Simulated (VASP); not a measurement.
# LaB6 (Pm-3m) in VASP: settings compared, part 2 of 2

VASP 6.6.1. The steps go on from the part before.

### 3 Single point, PBE+U

INCAR reads:

```
SYSTEM = LaB6
PREC = Accurate
ENCUT = 500
EDIFF = 1E-6
ISMEAR = 0
SIGMA = 0.05
LREAL = .False.
LASPH = .True.
NELM = 200
ALGO = Normal
ISIF = 2
LWAVE = .False.
LCHARG = .False.
LMAXMIX = 6
LDAU = .True.
LDAUTYPE = 2
LDAUL = 3 -1
LDAUU = 8 0
LDAUJ = 0 0
LDAUPRINT = 1
GGA = PE
NBANDS = 24
GGA_COMPAT = .False.
```

KPOINTS reads:

```
regular mesh
0
Gamma
  6 6 6
  0 0 0
```

POSCAR reads:

```
LaB6
1.0
    4.1569950254      0.0000000000      0.0000000000
    0.0000000000      4.1569950254      0.0000000000
    0.0000000000      0.0000000000      4.1569950254
La B
1 6
Direct
    0.0000000000      0.0000000000      0.0000000000
    0.1997467300      0.5000000000      0.5000000000
    0.8002532700      0.5000000000      0.5000000000
    0.5000000000      0.5000000000      0.1997467300
    0.5000000000      0.5000000000      0.8002532700
    0.5000000000      0.1997467300      0.5000000000
    0.5000000000      0.8002532700      0.5000000000
```

Potentials or basis: VASP PAW PBE potentials, release 64 (La, B).

Started as:

```
$ cat potpaw_PBE.64/La/POTCAR potpaw_PBE.64/B/POTCAR > POTCAR
$ mpirun -np 1 vasp_std > vasp.out
```

OUTCAR:

```text
SYSTEM = LaB6
   PREC = Accurate
   ENCUT = 500
   EDIFF = 1E-6
   ISMEAR = 0
   LREAL = .False.
   LASPH = .True.
   NELM = 200
   ISIF = 2
   GGA = PE

 ion  position               nearest neighbor table
   1  0.000  0.000  0.000-
   2  0.200  0.500  0.500-   3 1.66   4 1.77   5 1.77   6 1.77   7 1.77
   3  0.800  0.500  0.500-   2 1.66   4 1.77   5 1.77   6 1.77   7 1.77
   4  0.500  0.500  0.200-   5 1.66   3 1.77   2 1.77   6 1.77   7 1.77
   5  0.500  0.500  0.800-   4 1.66   3 1.77   2 1.77   6 1.77   7 1.77
   6  0.500  0.200  0.500-   7 1.66   3 1.77   4 1.77   5 1.77   2 1.77
   7  0.500  0.800  0.500-   6 1.66   3 1.77   4 1.77   5 1.77   2 1.77

  LATTYP: Found a simple cubic cell.
 ALAT       =     4.1569950254

  Lattice vectors:

 A1 = (   4.1569950254,   0.0000000000,   0.0000000000)
 A2 = (   0.0000000000,   4.1569950254,   0.0000000000)
 A3 = (   0.0000000000,   0.0000000000,   4.1569950254)

Analysis of symmetry for initial positions (statically):
=====================================================================
 Subroutine PRICEL returns:
 Original cell was already a primitive cell.

 Routine SETGRP: Setting up the symmetry group for a
 simple cubic supercell.

 Subroutine GETGRP returns: Found 48 space group operations
 (whereof 48 operations were pure point group operations)
 out of a pool of 48 trial point group operations.

The static configuration has the point symmetry O_h .

Analysis of symmetry for dynamics (positions and initial velocities):
=====================================================================
[... 193 lines left out ...]
  o =  0.0066  v = -0.0064 -0.0000  0.0082  0.0000  0.4241  0.8439  0.3285  0.0000  0.0000  0.0000  0.0000  0.0000  0.0000  0.0000      0.0000  0.0000  0.0000  0.0000  0.0000  0.0000  0.0000  0.0000  0.0000  0.0000  0.0000  0.0000  0.0000  0.0000
  o =  0.0066  v =  0.0000  0.0000  0.0000  0.0000  0.0000  0.0000  0.0000 -0.0064 -0.0000  0.0082  0.0000  0.4241  0.8439  0.3285      0.0000  0.0000  0.0000  0.0000  0.0000  0.0000  0.0000  0.0000  0.0000  0.0000  0.0000  0.0000  0.0000  0.0000
  o =  0.0105  v =  0.0000  0.0000  0.0000  0.0000  0.0000  0.0000  0.0000  0.0000 -1.0000 -0.0000  0.0000  0.0000 -0.0000 -0.0000      0.0000  0.0000  0.0000  0.0000  0.0000  0.0000  0.0000  0.0000  0.0000  0.0000  0.0000  0.0000  0.0000  0.0000
  o =  0.0105  v =  0.0000 -1.0000 -0.0000  0.0000  0.0000 -0.0000 -0.0000  0.0000  0.0000  0.0000  0.0000  0.0000  0.0000  0.0000      0.0000  0.0000  0.0000  0.0000  0.0000  0.0000  0.0000  0.0000  0.0000  0.0000  0.0000  0.0000  0.0000  0.0000

 number of electron      29.0000001 magnetization

 Free energy of the ion-electron system (eV)
  ---------------------------------------------------
  ext. energy  EPLUGINS =         0.00000000
  ---------------------------------------------------
  free energy    TOTEN  =       -48.47406898 eV

  energy without entropy =      -48.47073271  energy(sigma->0) =      -48.47240084

 E-fermi :   8.7981     XC(G=0): -11.2588

 val. band max:        8.7821520190   @ k =   0.5000   0.3333   0.0000
 cond. band min:       8.8275698003   @ k =   0.1667   0.1667   0.0000
 fundamental gap:      0.0454177813
 Fermi energy:         8.7980872174

 k-point     1 :       0.0000    0.0000    0.0000
  band No.  band energies     occupation
      1     -24.9841      2.00000
      2      -8.6013      2.00000
      3      -8.6013      2.00000
      4      -8.6013      2.00000
      5      -6.8548      2.00000
      6       0.7352      2.00000
[... 529 lines left out ...]
     23      13.0018      0.00000
     24      13.2847      0.00000

------------------------ aborting loop because EDIFF is reached ----------------------------------------

  FORCE on cell =-STRESS in cart. coord.  units (eV):
  Direction    XX          YY          ZZ          XY          YZ          ZX
  --------------------------------------------------------------------------------------
  -------------------------------------------------------------------------------------
  Total        0.7351085      0.7351085      0.7351085      0.0000000      0.0000000     -0.0000000
  in kB       16.3954558     16.3954558     16.3954558      0.0000000      0.0000000     -0.0000000
  external PRESSURE =      16.3954558 kB  Pullay stress =       0.0000000 kB

 VOLUME and BASIS-vectors are now :
 -----------------------------------------------------------------------------
  energy-cutoff  :      500.00
  volume of cell :       71.84
      direct lattice vectors                 reciprocal lattice vectors
     4.156995025  0.000000000  0.000000000     0.240558383  0.000000000  0.000000000
     0.000000000  4.156995025  0.000000000     0.000000000  0.240558383  0.000000000
     0.000000000  0.000000000  4.156995025     0.000000000  0.000000000  0.240558383

 POSITION                                       TOTAL-FORCE (eV/Angst)
 -----------------------------------------------------------------------------------
      0.00000      0.00000      0.00000         0.000000      0.000000     -0.000000
      0.83035      2.07850      2.07850         0.130028      0.000000      0.000000
      3.32665      2.07850      2.07850        -0.130028      0.000000      0.000000
      2.07850      2.07850      0.83035         0.000000      0.000000      0.130028
      2.07850      2.07850      3.32665        -0.000000      0.000000     -0.130028
      2.07850      0.83035      2.07850        -0.000000      0.130028     -0.000000
      2.07850      3.32665      2.07850         0.000000     -0.130028      0.000000
 -----------------------------------------------------------------------------------
    total drift:                                0.000000      0.000000     -0.000000

  FREE ENERGIE OF THE ION-ELECTRON SYSTEM (eV)
  ---------------------------------------------------
  free  energy   TOTEN  =       -48.4740689812 eV

  energy  without entropy=      -48.4707327083  energy(sigma->0) =      -48.47240084
```

stdout:

```text
POSCAR found type information on POSCAR LaB
 POSCAR found :  2 types and       7 ions
 scaLAPACK will be used
 LDA part: xc-table for (Slater+PW92), standard interpolation
 POSCAR, INCAR and KPOINTS ok, starting setup
 FFT: planning ... GRIDC
 FFT: planning ... GRID_SOFT
 FFT: planning ... GRID
 WAVECAR not read
 entering main loop
```

Wall time 36 s (1 thread of Intel Xeon 8481C, shared host); peak memory 0.19 GiB.

What came out:

```
Free energy            : -48.4741 eV
Pressure               : 1.6 GPa
Largest force          : 0.130 eV/Å
Band gap on the k mesh : zero (an odd number of electrons rules out a gap without spin polarisation)
```

Forces on the atoms (eV/Å):
```
La   0.000  0.000  0.000
B    0.130  0.000  0.000
B   -0.130  0.000  0.000
B    0.000  0.000  0.130
B    0.000  0.000 -0.130
B    0.000  0.130  0.000
B    0.000 -0.130  0.000
```

Levels at points of the mesh, in eV from the Fermi level:
```
           k point  band 11  band 12  band 13  band 14  band 15  band 16  band 17  band 18
(0.00, 0.00, 0.00)    -7.14    -2.04    -2.04    -2.04     0.71     0.71     0.71     1.16
(0.50, 0.00, 0.00)    -3.55    -3.55    -3.33    -2.74    -1.47     1.30     1.30     2.04
(0.50, 0.50, 0.00)    -4.63    -4.63    -2.98    -2.98     1.70     1.70     2.40     2.95
(0.50, 0.50, 0.50)    -4.92    -2.52    -2.52    -2.52     3.22     3.87     3.87     4.06
```

Eigenvalues of the final occupation matrices:
```
    site  spin  trace                         eigenvalues
site 1 f     1   0.04  0.00 0.00 0.00 0.01 0.01 0.01 0.01
site 1 f     2   0.04  0.00 0.00 0.00 0.01 0.01 0.01 0.01
```

Caveat: spin-orbit coupling is left out, which moves the levels of the heavy elements; an odd number of electrons without spin polarisation forces a metal; a magnetic or distorted state may lie lower; U without spin polarisation on a metal has little footing; the U is typed as a test and isn't derived for this compound.

### 4 Single point, r2SCAN+D3(BJ) (10.13 Å³/atom)

This run uses another cell than the first one, of 10.13 Å³/atom.

POSCAR reads:

```
LaB6
1.0
    4.1385360009      0.0000000000      0.0000000000
    0.0000000000      4.1385360009      0.0000000000
    0.0000000000      0.0000000000      4.1385360009
La B
1 6
Direct
    0.0000000000      0.0000000000      0.0000000000
    0.1999743221      0.5000000000      0.5000000000
    0.8000256779      0.5000000000      0.5000000000
    0.5000000000      0.5000000000      0.1999743221
    0.5000000000      0.5000000000      0.8000256779
    0.5000000000      0.1999743221      0.5000000000
    0.5000000000      0.8000256779      0.5000000000
```

INCAR.step1 reads:

```
ALGO = Normal
EDIFF = 1E-5
ENCUT = 550
GGA = PE
GGA_COMPAT = False
ISMEAR = 0
LASPH = True
LCHARG = False
LMAXMIX = 6
LREAL = False
LWAVE = True
NBANDS = 24
NELM = 200
PREC = Accurate
SIGMA = 0.05
```

INCAR.step2 reads:

```
ALGO = Normal
EDIFF = 1E-6
ENCUT = 550
GGA_COMPAT = False
ISIF = 2
ISMEAR = 0
ISTART = 1
IVDW = 12
LASPH = True
LCHARG = False
LMAXMIX = 6
LMIXTAU = True
LREAL = False
LWAVE = False
METAGGA = R2SCAN
NBANDS = 24
NELM = 200
PREC = Accurate
SIGMA = 0.05
VDW_A1 = 0.49484001
VDW_A2 = 5.73083694
VDW_S6 = 1.0
VDW_S8 = 0.78981345
```

KPOINTS reads:

```
k-points
0
Gamma
  6 6 6
```

Started as:

```
$ cat potpaw_PBE.64/La/POTCAR potpaw_PBE.64/B/POTCAR > POTCAR
$ cp INCAR.step1 INCAR
$ mpirun -np 1 vasp_std > vasp.out
$ cp INCAR.step2 INCAR
$ mpirun -np 1 vasp_std > vasp.out
```

Wall time 2.2 min (1 thread of Intel Xeon 8481C, shared host); peak memory 0.22 GiB.

The run converged. Its results:

* Free energy: -79.0618 eV
* Pressure: -0.1 GPa
* Largest force: 0.074 eV/Å
* Band gap on the k mesh: zero (an odd number of electrons rules out a gap without spin polarisation)
* Dispersion energy per atom: -0.122 eV

Forces on the atoms (eV/Å):
```
La   0.000  0.000  0.000
B   -0.074  0.000  0.000
B    0.074  0.000  0.000
B    0.000  0.000 -0.074
B    0.000  0.000  0.074
B    0.000 -0.074  0.000
B    0.000  0.074  0.000
```

Levels at points of the mesh, in eV from the Fermi level:
| k point | band 11 | band 12 | band 13 | band 14 | band 15 | band 16 | band 17 | band 18 |
| --- | --- | --- | --- | --- | --- | --- | --- | --- |
| (0.00, 0.00, 0.00) | -7.60 | -2.08 | -2.08 | -2.08 | 0.19 | 0.19 | 0.19 | 1.59 |
| (0.50, 0.00, 0.00) | -3.82 | -3.82 | -3.50 | -2.63 | -1.68 | 1.60 | 1.60 | 1.66 |
| (0.50, 0.50, 0.00) | -4.84 | -4.84 | -3.17 | -3.17 | 1.13 | 1.13 | 2.18 | 2.20 |
| (0.50, 0.50, 0.50) | -5.15 | -2.63 | -2.63 | -2.63 | 1.62 | 1.97 | 1.97 | 1.97 |

Caveat: three body term missing; the PAW data sets were made with another functional, which shifts forces and pressure a little; spin-orbit coupling is left out, which moves the levels of the heavy elements; an odd number of electrons without spin polarisation forces a metal; a magnetic or distorted state may lie lower.

### 5 The runs side by side

```csv
level,U,cell,cutoff (eV),gap on the mesh (eV),pressure (GPa),largest force (eV/Å)
revPBE,-,"a = 4.157 Å, 7 atoms, atomic positions A",500,none,2.1,0.09
PBE+U,La f U = 8.0 eV,"a = 4.157 Å, 7 atoms, atomic positions A",500,none,1.6,0.13
r2SCAN+D3(BJ),-,"a = 4.139 Å, 7 atoms, atomic positions B",550,none,-0.1,0.07
```

Alike in all rows: task single point; potentials or basis VASP PAW PBE potentials, release 64 (La, B); no spin polarisation; k mesh 6 × 6 × 6; smearing gaussian 0.05 eV.

Caveats: spin-orbit coupling is left out, which moves the levels of the heavy elements; an odd number of electrons without spin polarisation forces a metal; a magnetic or distorted state may lie lower; the PAW data sets were made with another functional, which shifts forces and pressure a little (at least some runs); U without spin polarisation on a metal has little footing (at least some runs); the U is typed as a test and isn't derived for this compound (at least some runs); three body term missing (at least some runs).

Absolute energies hang on the potentials; compare differences alone.

The gap in the log of VASP goes by the Fermi energy; the results here count the filled bands.